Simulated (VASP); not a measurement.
Set up this calculation in VASP 6.6.1, as the native input.

```
Task                   : single point
Functional             : PBEsol
Potentials or basis    : VASP PAW PBE potentials, release 64 (Sn_d, O)
Cutoff                 : 520 eV
k mesh                 : 12 × 12 × 10
Occupations            : gaussian, width 0.15 eV
Spin                   : no spin polarisation
Dipole correction      : no
Further INCAR settings : ALGO = Fast; EDIFF = 1e-06; NBANDS = 28
```

The structure of SnO lies in POSCAR:

```
SnO
1.0
    3.5013834051      0.0000000000      0.0000000000
    0.0000000000      3.5013834051      0.0000000000
    0.0000000000      0.0000000000      4.9351999095
Sn O
2 2
Direct
    0.0000000000      0.5000000000      0.2425296443
    0.5000000000      0.0000000000      0.7574703557
    0.0000000000      0.0000000000      0.0000000000
    0.5000000000      0.5000000000      0.0000000000
```

The input as run:

INCAR

```
PREC = Accurate
ENCUT = 520
EDIFF = 1E-6
ISMEAR = 0
SIGMA = 0.15
LREAL = F
LASPH = T
NELM = 100
ALGO = Fast
ISIF = 2
LWAVE = F
LCHARG = F
GGA = PS
NBANDS = 28
```

KPOINTS

```
Automatic mesh
0
Gamma
  12 12 10
```

Potentials or basis: VASP PAW PBE potentials, release 64 (Sn_d, O).

Run with:

```sh
$ cat potpaw_PBE.64/Sn_d/POTCAR potpaw_PBE.64/O/POTCAR > POTCAR
$ mpirun -np 1 vasp_std > vasp.out
```

It gave:

```json
{
 "Pressure": "19.5 GPa",
 "Largest force": "1.620 eV/Å",
 "Band gap on the k mesh": "zero (bands 20 and 21 overlap by 1.12 eV)"
}
```

Caveat: the stress differs along the axes, from 9 to 25 GPa; the PAW data sets were made with another functional, which shifts forces and pressure a little; spin-orbit coupling is left out, which moves the levels of the heavy elements.

Wall time 4.2 min on 1 thread of Oxide Virtual Turin-like Processor, on a shared host, peak memory 0.31 GiB.
